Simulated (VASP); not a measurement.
BaCaS2: single point with PBE

BaCaS2:

```
Ca S Ba
1.0
     8.66753    0.00000    0.00000
     0.00000    8.66753    0.00000
     0.00000    0.00000    6.11864
Ca S Ba
4 8 4
Cartesian
  -0.0318 -0.0558 0.0214
  -0.0773 4.2411 -0.0434
  4.3000 -0.1772 0.0398
  4.3572 4.3330 0.1073
  -0.0027 0.0416 3.0063
  2.1358 2.1196 0.0029
  0.0752 4.4118 3.0235
  2.1952 6.4290 0.0646
  4.3850 -0.1009 2.9452
  6.4656 2.2981 -0.1940
  4.3181 4.3835 2.9714
  6.5050 6.5655 0.0100
  2.1425 2.1661 3.0746
  2.1720 6.5570 3.0624
  6.4735 2.1612 3.0275
  6.5479 6.5482 3.0898
```

```
Program             : VASP 6.6.1
Task                : single point
Functional          : PBE
Potentials or basis : VASP PAW PBE potentials, release 64 (Ca_sv, S, Ba_sv)
Cutoff              : 520 eV
k mesh              : 2 × 2 × 2
Occupations         : fermi-dirac, width 0.02 eV
Spin                : no spin polarisation
```

| Item | Value |
| --- | --- |
| Pressure | 1.3 GPa |
| Largest force | 1.021 eV/Å |
| Band gap on the k mesh | 2.15 eV |

Forces in eV/Å, atoms in the order of the input:
```
Ca   0.168  0.138 -0.010
Ca   0.269  0.144  0.063
Ca  -0.081  0.218 -0.023
Ca  -0.167 -0.012 -0.177
S   -0.055 -0.030 -0.020
S   -0.055 -0.117  0.004
S   -0.414 -0.465 -0.005
S   -0.018  0.145 -0.459
S   -0.170  0.642  0.037
S    0.085 -0.076  1.014
S    0.151 -0.158  0.010
S    0.016 -0.019  0.023
Ba   0.346  0.141 -0.043
Ba  -0.038 -0.224  0.304
Ba  -0.034  0.190 -0.651
Ba  -0.003 -0.516 -0.068
```

Stress tensor (GPa, compression positive):
```
 0.99  0.05 -0.01
 0.05  0.94  0.00
-0.01  0.00  1.96
```

Levels at points of the mesh, in eV from the valence-band top:
| k point | band 62 | band 63 | band 64 | band 65 | band 66 | band 67 |
| --- | --- | --- | --- | --- | --- | --- |
| (0.00, 0.00, 0.00) | -0.02 | -0.01 | 0.00 | 2.15 | 2.18 | 2.21 |
| (0.50, 0.00, 0.00) | -0.26 | -0.16 | -0.10 | 2.86 | 2.93 | 3.06 |
| (0.00, 0.50, 0.00) | -0.30 | -0.13 | -0.10 | 2.86 | 2.93 | 3.03 |
| (0.50, 0.50, 0.00) | -0.16 | -0.13 | -0.07 | 2.80 | 2.83 | 2.86 |
| (0.00, 0.00, 0.50) | -0.33 | -0.12 | -0.11 | 2.71 | 2.97 | 3.88 |
| (0.50, 0.00, 0.50) | -0.78 | -0.74 | -0.72 | 3.55 | 3.67 | 3.85 |
| (0.00, 0.50, 0.50) | -0.81 | -0.76 | -0.65 | 3.58 | 3.73 | 3.81 |
| (0.50, 0.50, 0.50) | -0.39 | -0.36 | -0.32 | 4.19 | 4.26 | 4.35 |

Wall time 3.8 min on 1 thread of Intel(R) Xeon(R) 6975P-C (Granite Rapids) (shared host), peak memory 0.54 GiB.

Caveat: the k points lie up to 0.51 Å⁻¹ apart; the atoms stand as in a frame of molecular dynamics; spin-orbit coupling is left out, which moves the levels of the heavy elements; forces of over 1 eV/Å act on the atoms, so gaps and moduli don't describe the material at rest.
